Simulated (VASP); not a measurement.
# Tc3Sn (I4mm) in VASP: notebook

Tc3Sn is run at these levels: PBE; tasks: single point.

Program: VASP 6.6.1. These are calculated values, not measurements. Logs are shortened: lines on timing, memory, paths and dates and some standing lists are left out, and cuts for length are marked.

## (1) The cell of the first run

The structure is tetragonal, space group I4mm (No. 107). The conventional cell has a = 4.486 Å, b = 4.486 Å, c = 6.344 Å, α = 90.00°, β = 90.00°, γ = 90.00°. Within 3.6 Å of Tc (site symmetry 2mm) lie 10 Tc at 2.72 to 3.17 Å and 4 Sn at 2.75 Å. Tc (site symmetry 4mm) has 8 Tc at 2.72 to 2.78 Å and 6 Sn at 3.12 to 3.22 Å within 3.6 Å. Sn (site symmetry 4mm) has 14 Tc at 2.75 to 3.22 Å within 3.6 Å.

## (2) Single point, PBE

INCAR

```
PREC = Accurate ; ENCUT = 500
EDIFF = 1E-6 ; ISMEAR = -1
SIGMA = 0.05 ; LREAL = False
LASPH = True ; NELM = 120
ALGO = Normal ; ISIF = 2
LWAVE = False ; LCHARG = False
GGA = PE ; NBANDS = 34
GGA_COMPAT = False
```

KPOINTS

```
Automatic mesh
0
Gamma
  6 6 6
```

POSCAR

```
Tc3Sn
1.0
    0.0000000000      3.1721900000      3.1721900000
    3.1721900000      0.0000000000      3.1721900000
    3.1721900000      3.1721900000      0.0000000000
Tc Sn
3 1
Direct
    0.2500000000      0.2500000000      0.2500000000
    0.7500000000      0.7500000000      0.7500000000
    0.5078809907      0.4921190093      0.5078809907
    0.0000000000      0.0000000000      0.0000000000
```

Potentials or basis: VASP PAW PBE potentials, release 64 (Tc_pv, Sn_d).

The run is started by

```sh
$ cat potpaw_PBE.64/Tc_pv/POTCAR potpaw_PBE.64/Sn_d/POTCAR > POTCAR
$ mpirun -np 1 vasp_std > vasp.out
```

OUTCAR:

```text
PREC = Accurate
   ENCUT = 500
   EDIFF = 1E-6
   ISMEAR = -1
   LREAL = False
   LASPH = True
   NELM = 120
   ISIF = 2
   GGA = PE

 ion  position               nearest neighbor table
   1  0.250  0.250  0.250-   3 2.72   3 2.72   4 2.75   4 2.75   4 2.75   4 2.75   3 2.78   3 2.78
                             2 3.17   2 3.17   2 3.17   2 3.17   2 3.17   2 3.17
   2  0.750  0.750  0.750-   3 2.72   3 2.72   4 2.75   4 2.75   4 2.75   4 2.75   3 2.78   3 2.78
                             1 3.17   1 3.17   1 3.17   1 3.17   1 3.17   1 3.17
   3  0.508  0.492  0.508-   1 2.72   1 2.72   2 2.72   2 2.72   1 2.78   1 2.78   2 2.78   2 2.78
                             4 3.12   4 3.17   4 3.17   4 3.17   4 3.17   4 3.22
   4  0.000  0.000  0.000-   2 2.75   2 2.75   2 2.75   1 2.75   2 2.75   1 2.75   1 2.75   1 2.75
                             3 3.12   3 3.17   3 3.17   3 3.17   3 3.17   3 3.22

  LATTYP: Found a face centered cubic cell.
 ALAT       =     6.3443800000

  Lattice vectors:

 A1 = (   0.0000000000,   3.1721900000,   3.1721900000)
 A2 = (   3.1721900000,   0.0000000000,   3.1721900000)
 A3 = (   3.1721900000,   3.1721900000,   0.0000000000)

Analysis of symmetry for initial positions (statically):
=====================================================================
 Subroutine PRICEL returns:
 Original cell was already a primitive cell.

 Routine SETGRP: Setting up the symmetry group for a
 face centered cubic supercell.

 Subroutine GETGRP returns: Found  8 space group operations
 (whereof  8 operations were pure point group operations)
 out of a pool of 48 trial point group operations.

The static configuration has the point symmetry C_4v.

Analysis of symmetry for dynamics (positions and initial velocities):
=====================================================================
 Subroutine PRICEL returns:
 Original cell was already a primitive cell.

 Routine SETGRP: Setting up the symmetry group for a
 face centered cubic supercell.

 Subroutine GETGRP returns: Found  8 space group operations
 (whereof  8 operations were pure point group operations)
 out of a pool of 48 trial point group operations.

The dynamic configuration has the point symmetry C_4v.

 Subroutine INISYM returns: Found  8 space group operations
 (whereof  8 operations are pure point group operations),
 and found     1 'primitive' translations

----------------------------------------------------------------------------------------

                                     Primitive cell

  volume of cell :      63.8422

  direct lattice vectors                    reciprocal lattice vectors
     0.000000000  3.172190000  3.172190000    -0.157619815  0.157619815  0.157619815
     3.172190000  0.000000000  3.172190000     0.157619815 -0.157619815  0.157619815
     3.172190000  3.172190000  0.000000000     0.157619815  0.157619815 -0.157619815

  length of vectors
     4.486154120  4.486154120  4.486154120     0.273005527  0.273005527  0.273005527

  position of ions in fractional coordinates (direct lattice)
     0.250000000  0.250000000  0.250000000
     0.750000000  0.750000000  0.750000000
     0.507880991  0.492119009  0.507880991
     0.000000000  0.000000000  0.000000000

  ion indices of the primitive-cell ions
   primitive index   ion index
                 1           1
                 2           2
                 3           3
                 4           4

----------------------------------------------------------------------------------------

 KPOINTS: Automatic mesh

Automatic generation of k-mesh.
 Grid dimensions read from file:
 generate k-points for:    6    6    6

 Generating k-lattice:

  Cartesian coordinates                     Fractional coordinates (reciprocal lattice)
    -0.026269969  0.026269969  0.026269969     0.166666667  0.000000000  0.000000000
     0.026269969 -0.026269969  0.026269969     0.000000000  0.166666667  0.000000000
     0.026269969  0.026269969 -0.026269969     0.000000000  0.000000000  0.166666667

  Length of vectors
     0.045500921  0.045500921  0.045500921

  Shift w.r.t. Gamma in fractional coordinates (k-lattice)
     0.000000000  0.000000000  0.000000000

 Subroutine IBZKPT returns following result:
 ===========================================

 Found     30 irreducible k-points:

 Following reciprocal coordinates:
            Coordinates               Weight
  0.000000  0.000000  0.000000      1.000000
  0.166667  0.000000  0.000000      8.000000
  0.333333  0.000000  0.000000      8.000000
  0.500000  0.000000  0.000000      4.000000
  0.166667  0.166667  0.000000      4.000000
  0.166667  0.000000  0.166667      2.000000
[... 16 lines left out ...]
  0.500000  0.333333  0.166667      8.000000
  0.166667  0.500000  0.333333      8.000000
 [... further k-points ...]
   k-points           NKPTS =     30   k-points in BZ     NKDIM =     30   number of bands    NBANDS=     34
   number of dos      NEDOS =    301   number of ions     NIONS =      4
   total plane-waves  NPLWV =  46656
   dimension x,y,z NGX =    36 NGY =   36 NGZ =   36
   dimension x,y,z NGXF=    72 NGYF=   72 NGZF=   72
   ions per type =               3   1
   NGX,Y,Z   is equivalent  to a cutoff of  13.34, 13.34, 13.34 a.u.
   NGXF,Y,Z  is equivalent  to a cutoff of  26.68, 26.68, 26.68 a.u.
 SYSTEM =  unknown system
   PREC   = accura    normal or accurate (medium, high low for compatibility)
   ISTART =      0    job   : 0-new  1-cont  2-samecut
   ICHARG =      2    charge: 1-file 2-atom 10-const
   ISPIN  =      1    spin polarized calculation?
   LNONCOLLINEAR =      F non collinear calculations
   LSORBIT =      F    spin-orbit coupling
   LASPH  =      T    aspherical Exc in radial PAW
   ENCUT  =  500.0 eV  36.75 Ry    6.06 a.u.   8.18  8.18  8.18*2*pi/ulx,y,z
   NELM   =    120;   NELMIN=  2; NELMDL= -5     # of ELM steps
   EDIFF  = 0.1E-05   stopping-criterion for ELM
   LREAL  =      F    real-space projection
   EDIFFG = 0.1E-04   stopping-criterion for IOM
   NSW    =      0    number of steps for IOM
   IBRION =     -1    ionic relax: 0-MD 1-quasi-New 2-CG
   NFREE  =      0    steps in history (QN), initial steepest desc. (CG)
   ISIF   =      2    stress and relaxation
   ISYM   =      2    0-nonsym 1-usesym 2-fastsym
   POTIM  = 0.5000    time-step for ionic-motion
   TEBEG  =    0.0;   TEEND  =   0.0 temperature during run
   PSTRESS=    0.0 pullay stress
   NELECT =      53.0000    total number of electrons
   NUPDOWN=      -1.0000    fix difference up-down
   EMIN   =  10.00;   EMAX   =-10.00  energy-range for DOS
   EFERMI =   0.00;   METHOD = LEGACY
   ISMEAR =    -1;   SIGMA  =   0.05  broadening in eV -4-tet -1-fermi 0-gaus
   EFERMI_NEDOS =   21; number of points for ismear=-14 and -15
   IALGO  =     38    algorithm
   IMIX   =      4    mixing-type and parameters
     AMIX     =   0.40;   BMIX     =  1.00
     AMIX_MAG =   1.60;   BMIX_MAG =  1.00
  volume/ion in A,a.u.               =      15.96       107.71
  Fermi-wavevector in a.u.,A,eV,Ry     =   1.538618  2.907567 32.209707  2.367347
  Thomas-Fermi vector in A             =   2.644962
   LORBIT       =      0    0 simple, 1 ext, 2 COOP (PROOUT), +10 PAW based schemes
   GGA     = PE    functional components
   LHFCALC =     F    Hartree Fock is set to
   AEXX    =    0.0000 exact exchange contribution
   IVDW    =     0    specifies the selected vdW correction
   LEPSILON=     F    determine dielectric tensor
   LRPA    =     F    only Hartree local field effects (RPA)
 non-spin polarized calculation
  energy-cutoff  :      500.00
  volume of cell :       63.84
 maximum number of plane-waves:      1640
 NGX is ok and might be reduce to    36

 number of electron      53.0000001 magnetization

 Free energy of the ion-electron system (eV)
  ---------------------------------------------------
  ext. energy  EPLUGINS =         0.00000000
  ---------------------------------------------------
  free energy    TOTEN  =       -33.88795021 eV

  energy without entropy =      -33.84625453  energy(sigma->0) =      -33.86710237

 E-fermi :  12.3618     XC(G=0): -13.1361

 val. band max:       12.3142532619   @ k =   0.5000   0.5000   0.0000
 cond. band min:      12.3736285550   @ k =  -0.3333   0.3333   0.0000
 fundamental gap:      0.0593752932
 Fermi energy:        12.3618144040

 k-point     1 :       0.0000    0.0000    0.0000
  band No.  band energies     occupation
      1     -27.0758      2.00000
      2     -27.0758      2.00000
      3     -27.0707      2.00000
      4     -26.4186      2.00000
      5     -26.4179      2.00000
      6     -26.4179      2.00000
[... 26 lines left out ...]
     33      17.3130      0.00000
     34      17.3309      0.00000

 k-point     2 :       0.1667    0.0000    0.0000
  band No.  band energies     occupation
      1     -27.0857      2.00000
      2     -27.0847      2.00000
      3     -27.0730      2.00000
      4     -26.4049      2.00000
      5     -26.4027      2.00000
      6     -26.3817      2.00000
[... 26 lines left out ...]
     33      17.5789      0.00000
     34      17.5894      0.00000

 k-point     3 :       0.3333    0.0000    0.0000
  band No.  band energies     occupation
      1     -27.1017      2.00000
      2     -27.0999      2.00000
      3     -27.0754      2.00000
      4     -26.3723      2.00000
      5     -26.3708      2.00000
      6     -26.3237      2.00000
[... 26 lines left out ...]
     33      18.0139      0.00000
     34      18.0184      0.00000
[... 704 lines left out ...]
 k-point    23 :       0.5000    0.3333    0.1667
  band No.  band energies     occupation
      1     -27.1314      2.00000
      2     -27.1095      2.00000
      3     -27.0603      2.00000
      4     -26.3942      2.00000
      5     -26.3347      2.00000
      6     -26.3301      2.00000
[... 26 lines left out ...]
     33      15.0955      0.00000
     34      18.3671      0.00000

 k-point    24 :       0.1667    0.5000    0.3333
  band No.  band energies     occupation
      1     -27.1328      2.00000
      2     -27.1074      2.00000
      3     -27.0613      2.00000
      4     -26.3942      2.00000
      5     -26.3343      2.00000
      6     -26.3304      2.00000
[... 26 lines left out ...]
     33      15.0927      0.00000
     34      18.3677      0.00000

 [... further k-points ...]

------------------------ aborting loop because EDIFF is reached ----------------------------------------

  FORCE on cell =-STRESS in cart. coord.  units (eV):
  Direction    XX          YY          ZZ          XY          YZ          ZX
  --------------------------------------------------------------------------------------
  -------------------------------------------------------------------------------------
  Total       -0.7822910     -0.7774078     -0.7822910     -0.0000000      0.0000000     -0.0000000
  in kB      -19.6323079    -19.5097598    -19.6323079     -0.0000000      0.0000000     -0.0000000
  external PRESSURE =     -19.5914585 kB  Pullay stress =       0.0000000 kB

 VOLUME and BASIS-vectors are now :
 -----------------------------------------------------------------------------
  energy-cutoff  :      500.00
  volume of cell :       63.84
      direct lattice vectors                 reciprocal lattice vectors
     0.000000000  3.172190000  3.172190000    -0.157619815  0.157619815  0.157619815
     3.172190000  0.000000000  3.172190000     0.157619815 -0.157619815  0.157619815
     3.172190000  3.172190000  0.000000000     0.157619815  0.157619815 -0.157619815

 POSITION                                       TOTAL-FORCE (eV/Angst)
 -----------------------------------------------------------------------------------
      1.58610      1.58610      1.58610         0.000000     -0.070386      0.000000
      4.75828      4.75828      4.75828         0.000000     -0.070386      0.000000
      3.17219      3.22219      3.17219         0.000000      0.046518      0.000000
      0.00000      0.00000      0.00000         0.000000      0.094255      0.000000
 -----------------------------------------------------------------------------------
    total drift:                               -0.000000      0.000110     -0.000000

  FREE ENERGIE OF THE ION-ELECTRON SYSTEM (eV)
  ---------------------------------------------------
  free  energy   TOTEN  =       -33.8879502117 eV

  energy  without entropy=      -33.8462545310  energy(sigma->0) =      -33.86710237
```

It used 77 s of CPU time on 1 thread of Intel Xeon 8481C, on a shared host.

What came out:

- Free energy: -33.8880 eV
- Pressure: -2.0 GPa
- Largest force: 0.094 eV/Å
- Band gap on the k mesh: zero (an odd number of electrons rules out a gap without spin polarisation)

Forces in eV/Å, atoms in the order of the input:
```
Tc   0.000 -0.070  0.000
Tc   0.000 -0.070  0.000
Tc   0.000  0.047  0.000
Sn   0.000  0.094  0.000
```

Levels at points of the mesh, in eV from the Fermi level:
```csv
k point,band 25,band 26,band 27,band 28,band 29,band 30
"(0.00, 0.00, 0.00)",0.68,0.68,0.68,0.69,1.41,1.42
"(0.50, 0.00, 0.00)",-1.12,-0.88,0.51,0.51,0.69,0.70
"(0.50, 0.50, 0.00)",-0.56,-0.55,-0.05,0.14,0.47,1.32
"(0.50, 0.00, 0.50)",-0.56,-0.56,-0.06,0.09,0.50,1.32
```

Caveat: spin-orbit coupling is left out, which moves the levels of the heavy elements.

## (3) Single point, PBE

INCAR

```
PREC = Accurate
ENCUT = 500
EDIFF = 1E-6
ISMEAR = -1
SIGMA = 0.05
LREAL = False
LASPH = True
NELM = 120
ALGO = Normal
ISIF = 2
LWAVE = False
LCHARG = False
GGA = PE
NBANDS = 34
GGA_COMPAT = False
```

KPOINTS is that of step 2.

Changes to POSCAR since step 2:

```diff
@@ -10,3 +10,3 @@
     0.7500000000      0.7500000000      0.7500000000
-    0.5078809907      0.4921190093      0.5078809907
+    0.4842380185      0.5157619815      0.4842380185
     0.0000000000      0.0000000000      0.0000000000
```

Potentials or basis: VASP PAW PBE potentials, release 64 (Tc_pv, Sn_d).

The run is started by

```sh
$ cat potpaw_PBE.64/Tc_pv/POTCAR potpaw_PBE.64/Sn_d/POTCAR > POTCAR
$ mpirun -np 1 vasp_std > vasp.out
```

It took 52 s on 1 thread of Intel Xeon 8481C, shared host; peak memory 0.23 GiB.

The run converged. Its results:

| Property | Result |
| --- | --- |
| Free energy | -33.8899 eV |
| Pressure | -1.7 GPa |
| Largest force | 0.197 eV/Å |
| Band gap on the k mesh | zero (an odd number of electrons rules out a gap without spin polarisation) |

Forces in eV/Å, atoms in the order of the input:
```
Tc   0.000  0.108  0.000
Tc   0.000  0.108  0.000
Tc   0.000 -0.020  0.000
Sn   0.000 -0.197  0.000
```

Levels at points of the mesh, in eV from the Fermi level:
```tsv
k point	band 23	band 24	band 25	band 26	band 27	band 28	band 29	band 30	band 31	band 32
(0.00, 0.00, 0.00)	-2.57	0.60	0.65	0.65	0.67	0.69	1.39	1.40	2.14	4.94
(0.50, 0.00, 0.00)	-1.95	-1.16	-1.14	-0.92	0.51	0.52	0.67	0.68	1.16	4.21
(0.50, 0.50, 0.00)	-2.50	-1.49	-0.57	-0.56	-0.04	0.11	0.48	1.30	1.43	1.44
(0.50, 0.00, 0.50)	-2.51	-1.50	-0.57	-0.57	-0.10	-0.03	0.56	1.30	1.35	1.35
```

Caveat: spin-orbit coupling is left out, which moves the levels of the heavy elements.

The gap in the log of VASP goes by the Fermi energy; the results here count the filled bands.